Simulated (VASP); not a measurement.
# Cr (P6/mmm) in VASP: single point with PBEsol

Aim: the single point of Cr with PBEsol.

All numbers are computed with VASP 6.6.1; they aren't measurements. Logs are shortened: lines on timing, memory, paths and dates and some standing lists are left out, and cuts for length are marked.

## 1. The cell of the first run

Symmetry: P6/mmm, No. 191, hexagonal system. The conventional cell has a = 4.010 Å, b = 4.010 Å, c = 2.165 Å, α = 90.00°, β = 90.00°, γ = 120.00°. Cr (site symmetry 6/mmm) has 14 Cr at 2.16 to 2.56 Å within 2.9 Å. Cr (site symmetry -6m2) has 11 Cr at 2.16 to 2.56 Å within 2.9 Å.

This isn't the form of Cr at room conditions, which is bcc.

## 2. Single point, PBEsol (10.05 Å³/atom)

File INCAR:

```
SYSTEM = Cr
PREC = Accurate
ENCUT = 700
EDIFF = 1E-6
ISMEAR = -1
SIGMA = 0.1
LREAL = .FALSE.
LASPH = .TRUE.
NELM = 120
ALGO = Normal
ISIF = 2
LWAVE = .FALSE.
LCHARG = .TRUE.
GGA = PS
LELF = .TRUE.
LVHAR = .TRUE.
NBANDS = 28
GGA_COMPAT = .FALSE.
```

File KPOINTS:

```
regular mesh
0
G
  10 10 16
  0 0 0
```

File POSCAR:

```
Cr
1.0
    4.0103779911      0.0000000000      0.0000000000
   -2.0051889956      3.4730892191      0.0000000000
    0.0000000000      0.0000000000      2.1647393985
Cr
3
Direct
    0.0000000000      1.0000000000      0.0000000000
    0.3333333333      0.6666666667      0.5000000000
    0.6666666667      0.3333333333      0.5000000000
```

Potentials or basis: VASP PAW PBE potentials, release 64 (Cr_sv).

Started as:

```console
$ cat potpaw_PBE.64/Cr_sv/POTCAR > POTCAR
$ mpirun -np 1 vasp_std > vasp.out
```

OUTCAR:

```text
SYSTEM = Cr
   PREC = Accurate
   ENCUT = 700
   EDIFF = 1E-6
   ISMEAR = -1
   LREAL = .FALSE.
   LASPH = .TRUE.
   NELM = 120
   ISIF = 2
   GGA = PS

 ion  position               nearest neighbor table
   1  0.000  0.000  0.000-   2 2.56   3 2.56   2 2.56   3 2.56   3 2.56   3 2.56   2 2.56   2 2.56
                             3 2.56   3 2.56   2 2.56   2 2.56
   2  0.333  0.667  0.500-   3 2.32   3 2.32   3 2.32   1 2.56   1 2.56   1 2.56   1 2.56   1 2.56
                             1 2.56
   3  0.667  0.333  0.500-   2 2.32   2 2.32   2 2.32   1 2.56   1 2.56   1 2.56   1 2.56   1 2.56
                             1 2.56

  LATTYP: Found a hexagonal cell.
 ALAT       =     4.0103779911
 C/A-ratio  =     0.5397843803

  Lattice vectors:

 A1 = (   4.0103779911,   0.0000000000,   0.0000000000)
 A2 = (  -2.0051889956,   3.4730892191,   0.0000000000)
 A3 = (   0.0000000000,   0.0000000000,   2.1647393985)

Analysis of symmetry for initial positions (statically):
=====================================================================
 Subroutine PRICEL returns:
 Original cell was already a primitive cell.

 Routine SETGRP: Setting up the symmetry group for a
 hexagonal supercell.

 Subroutine GETGRP returns: Found 24 space group operations
 (whereof 24 operations were pure point group operations)
 out of a pool of 24 trial point group operations.

The static configuration has the point symmetry D_6h.

Analysis of symmetry for dynamics (positions and initial velocities):
=====================================================================
 Subroutine PRICEL returns:
 Original cell was already a primitive cell.

 Routine SETGRP: Setting up the symmetry group for a
 hexagonal supercell.

 Subroutine GETGRP returns: Found 24 space group operations
 (whereof 24 operations were pure point group operations)
 out of a pool of 24 trial point group operations.

The dynamic configuration has the point symmetry D_6h.

 Subroutine INISYM returns: Found 24 space group operations
 (whereof 24 operations are pure point group operations),
 and found     1 'primitive' translations

----------------------------------------------------------------------------------------

                                     Primitive cell

  volume of cell :      30.1514

  direct lattice vectors                    reciprocal lattice vectors
     4.010377991  0.000000000  0.000000000     0.249353054  0.143964053  0.000000000
    -2.005188996  3.473089219  0.000000000     0.000000000  0.287928106  0.000000000
     0.000000000  0.000000000  2.164739399     0.000000000  0.000000000  0.461949369

  length of vectors
     4.010377991  4.010377991  2.164739399     0.287928106  0.287928106  0.461949369

  position of ions in fractional coordinates (direct lattice)
     0.000000000  0.000000000  0.000000000
     0.333333333  0.666666667  0.500000000
     0.666666667  0.333333333  0.500000000

  ion indices of the primitive-cell ions
   primitive index   ion index
                 1           1
                 2           2
                 3           3

----------------------------------------------------------------------------------------

 KPOINTS: regular mesh

Automatic generation of k-mesh.
 Grid dimensions read from file:
 generate k-points for:   10   10   16

 Generating k-lattice:

  Cartesian coordinates                     Fractional coordinates (reciprocal lattice)
     0.024935305  0.014396405  0.000000000     0.100000000  0.000000000  0.000000000
     0.000000000  0.028792811  0.000000000     0.000000000  0.100000000  0.000000000
     0.000000000  0.000000000  0.028871836     0.000000000  0.000000000  0.062500000

  Length of vectors
     0.028792811  0.028792811  0.028871836

  Shift w.r.t. Gamma in fractional coordinates (k-lattice)
     0.000000000  0.000000000  0.000000000

 Subroutine IBZKPT returns following result:
 ===========================================

 Found    126 irreducible k-points:

 Following reciprocal coordinates:
            Coordinates               Weight
  0.000000  0.000000  0.000000      1.000000
  0.100000  0.000000  0.000000      6.000000
  0.200000  0.000000  0.000000      6.000000
  0.300000  0.000000  0.000000      6.000000
  0.400000  0.000000  0.000000      6.000000
  0.500000 -0.000000  0.000000      3.000000
[... 16 lines left out ...]
  0.300000  0.100000  0.062500     24.000000
  0.400000  0.100000  0.062500     24.000000
 [... further k-points ...]
   k-points           NKPTS =    126   k-points in BZ     NKDIM =    126   number of bands    NBANDS=     28
   number of dos      NEDOS =    301   number of ions     NIONS =      3
   total plane-waves  NPLWV =  25920
   dimension x,y,z NGX =    36 NGY =   36 NGZ =   20
   dimension x,y,z NGXF=    72 NGYF=   72 NGZF=   40
   ions per type =               3
   NGX,Y,Z   is equivalent  to a cutoff of  14.92, 14.92, 15.36 a.u.
   NGXF,Y,Z  is equivalent  to a cutoff of  29.85, 29.85, 30.72 a.u.
 SYSTEM =  Cr
   PREC   = accura    normal or accurate (medium, high low for compatibility)
   ISTART =      0    job   : 0-new  1-cont  2-samecut
   ICHARG =      2    charge: 1-file 2-atom 10-const
   ISPIN  =      1    spin polarized calculation?
   LNONCOLLINEAR =      F non collinear calculations
   LSORBIT =      F    spin-orbit coupling
   LASPH  =      T    aspherical Exc in radial PAW
   ENCUT  =  700.0 eV  51.45 Ry    7.17 a.u.   8.65  8.65  4.67*2*pi/ulx,y,z
   NELM   =    120;   NELMIN=  2; NELMDL= -5     # of ELM steps
   EDIFF  = 0.1E-05   stopping-criterion for ELM
   LREAL  =      F    real-space projection
   EDIFFG = 0.1E-04   stopping-criterion for IOM
   NSW    =      0    number of steps for IOM
   IBRION =     -1    ionic relax: 0-MD 1-quasi-New 2-CG
   NFREE  =      0    steps in history (QN), initial steepest desc. (CG)
   ISIF   =      2    stress and relaxation
   ISYM   =      2    0-nonsym 1-usesym 2-fastsym
   POTIM  = 0.5000    time-step for ionic-motion
   TEBEG  =    0.0;   TEEND  =   0.0 temperature during run
   PSTRESS=    0.0 pullay stress
   NELECT =      42.0000    total number of electrons
   NUPDOWN=      -1.0000    fix difference up-down
   EMIN   =  10.00;   EMAX   =-10.00  energy-range for DOS
   EFERMI =   0.00;   METHOD = LEGACY
   ISMEAR =    -1;   SIGMA  =   0.10  broadening in eV -4-tet -1-fermi 0-gaus
   EFERMI_NEDOS =   21; number of points for ismear=-14 and -15
   IALGO  =     38    algorithm
   IMIX   =      4    mixing-type and parameters
     AMIX     =   0.40;   BMIX     =  1.00
     AMIX_MAG =   1.60;   BMIX_MAG =  1.00
  volume/ion in A,a.u.               =      10.05        67.82
  Fermi-wavevector in a.u.,A,eV,Ry     =   1.828334  3.455051 45.481648  3.342807
  Thomas-Fermi vector in A             =   2.883246
   LORBIT       =      0    0 simple, 1 ext, 2 COOP (PROOUT), +10 PAW based schemes
   GGA     = PS    functional components
   LHFCALC =     F    Hartree Fock is set to
   AEXX    =    0.0000 exact exchange contribution
   IVDW    =     0    specifies the selected vdW correction
   LEPSILON=     F    determine dielectric tensor
   LRPA    =     F    only Hartree local field effects (RPA)
 non-spin polarized calculation
  energy-cutoff  :      700.00
  volume of cell :       30.15
 maximum number of plane-waves:      1282
 NGX is ok and might be reduce to    36
   NGX = 17   NGY = 17   NGZ =  9

 number of electron      42.0000029 magnetization

 Free energy of the ion-electron system (eV)
  ---------------------------------------------------
  ext. energy  EPLUGINS =         0.00000000
  ---------------------------------------------------
  free energy    TOTEN  =       -29.54237270 eV

  energy without entropy =      -29.41237028  energy(sigma->0) =      -29.47737149

 E-fermi :  16.2948     XC(G=0): -14.7181

 val. band max:       16.2947340887   @ k =   0.2000   0.0000   0.1250
 cond. band min:      16.2985202869   @ k =   0.3000   0.3000   0.3750
 fundamental gap:      0.0037861983
 Fermi energy:        16.2947968274

 k-point     1 :       0.0000    0.0000    0.0000
  band No.  band energies     occupation
      1     -55.2949      2.00000
      2     -55.0291      2.00000
      3     -54.8879      2.00000
      4     -26.8352      2.00000
      5     -26.8352      2.00000
      6     -26.7422      2.00000
[... 20 lines left out ...]
     27      19.5983      0.00000
     28      19.5983      0.00000

 k-point     2 :       0.1000    0.0000    0.0000
  band No.  band energies     occupation
      1     -55.2861      2.00000
      2     -55.0320      2.00000
      3     -54.8941      2.00000
      4     -26.9228      2.00000
      5     -26.9023      2.00000
      6     -26.6466      2.00000
[... 20 lines left out ...]
     27      19.5039      0.00000
     28      19.5820      0.00000

 k-point     3 :       0.2000    0.0000    0.0000
  band No.  band energies     occupation
      1     -55.2613      2.00000
      2     -55.0401      2.00000
      3     -54.9119      2.00000
      4     -27.0279      2.00000
      5     -26.9419      2.00000
      6     -26.5179      2.00000
[... 20 lines left out ...]
     27      19.2442      0.00000
     28      19.5321      0.00000

 k-point     4 :       0.3000    0.0000    0.0000
  band No.  band energies     occupation
      1     -55.2249      2.00000
      2     -55.0523      2.00000
      3     -54.9373      2.00000
      4     -27.1108      2.00000
      5     -26.9116      2.00000
      6     -26.3990      2.00000
[... 578 lines left out ...]
     27      18.8504      0.00000
     28      19.3528      0.00000

 k-point    23 :       0.3000    0.1000    0.0625
  band No.  band energies     occupation
      1     -55.1863      2.00000
      2     -55.0467      2.00000
      3     -54.9425      2.00000
      4     -27.0995      2.00000
      5     -26.8858      2.00000
      6     -26.4207      2.00000
[... 20 lines left out ...]
     27      18.9016      0.00000
     28      19.2439      0.00000

 k-point    24 :       0.4000    0.1000    0.0625
  band No.  band energies     occupation
      1     -55.1556      2.00000
      2     -55.0578      2.00000
      3     -54.9627      2.00000
      4     -27.1315      2.00000
      5     -26.7574      2.00000
      6     -26.5844      2.00000
[... 20 lines left out ...]
     27      19.0801      0.00000
     28      19.2206      0.00000

 [... further k-points ...]
[... 5 lines left out ...]
  --------------------------------------------------------------------------------------
  -------------------------------------------------------------------------------------
  Total        7.6403892      7.6403892      8.3537669     -0.0000000      0.0000000      0.0000000
  in kB      405.9936072    405.9936072    443.9009434     -0.0000000      0.0000000      0.0000000
  external PRESSURE =     418.6293859 kB  Pullay stress =       0.0000000 kB

 VOLUME and BASIS-vectors are now :
 -----------------------------------------------------------------------------
  energy-cutoff  :      700.00
  volume of cell :       30.15
      direct lattice vectors                 reciprocal lattice vectors
     4.010377991  0.000000000  0.000000000     0.249353054  0.143964053  0.000000000
    -2.005188996  3.473089219  0.000000000     0.000000000  0.287928106  0.000000000
     0.000000000  0.000000000  2.164739399     0.000000000  0.000000000  0.461949369

 POSITION                                       TOTAL-FORCE (eV/Angst)
 -----------------------------------------------------------------------------------
      0.00000      0.00000      0.00000         0.000000      0.000000     -0.000000
     -0.00000      2.31539      1.08237         0.000000     -0.000000      0.000000
      2.00519      1.15770      1.08237        -0.000000      0.000000     -0.000000
 -----------------------------------------------------------------------------------
    total drift:                                0.000000      0.000000     -0.000000

  FREE ENERGIE OF THE ION-ELECTRON SYSTEM (eV)
  ---------------------------------------------------
  free  energy   TOTEN  =       -29.5423726950 eV

  energy  without entropy=      -29.4123702794  energy(sigma->0) =      -29.47737149
```

It took 2.8 min on 1 thread of AMD EPYC 7R13 (Zen 3), shared host; peak memory 0.22 GiB.

What came out:

| Property | Result |
| --- | --- |
| Free energy | -29.5424 eV |
| Pressure | 41.9 GPa |
| Band gap on the k mesh | zero (bands 21 and 22 overlap by 1.23 eV) |

Stress tensor (GPa, compression positive):
```
40.60  0.00  0.00
 0.00 40.60  0.00
 0.00  0.00 44.39
```

Levels at points of the mesh, in eV from the Fermi level:
```
           k point  band 17  band 18  band 19  band 20  band 21  band 22  band 23  band 24  band 25  band 26
(0.00, 0.00, 0.00)    -2.53    -2.46    -2.46    -2.25    -0.47    -0.47     1.60     1.60     1.66     1.66
(0.50, 0.00, 0.00)    -2.98    -2.53    -2.20    -2.11     0.76     0.88     1.71     1.77     1.84     2.17
(0.00, 0.00, 0.50)    -2.66    -1.72    -1.23    -1.23     0.11     0.11     1.93     1.93     2.44     2.44
(0.50, 0.00, 0.50)    -2.40    -1.79    -1.70    -0.21    -0.17     1.07     1.32     1.90     1.91     3.16
```

Caveat: the cell stands under pressure; the PAW data sets were made with another functional, which shifts forces and pressure a little; the run has no spin polarisation. Spin polarisation is off, so any magnetic state and its effect on volume and gap are missing.
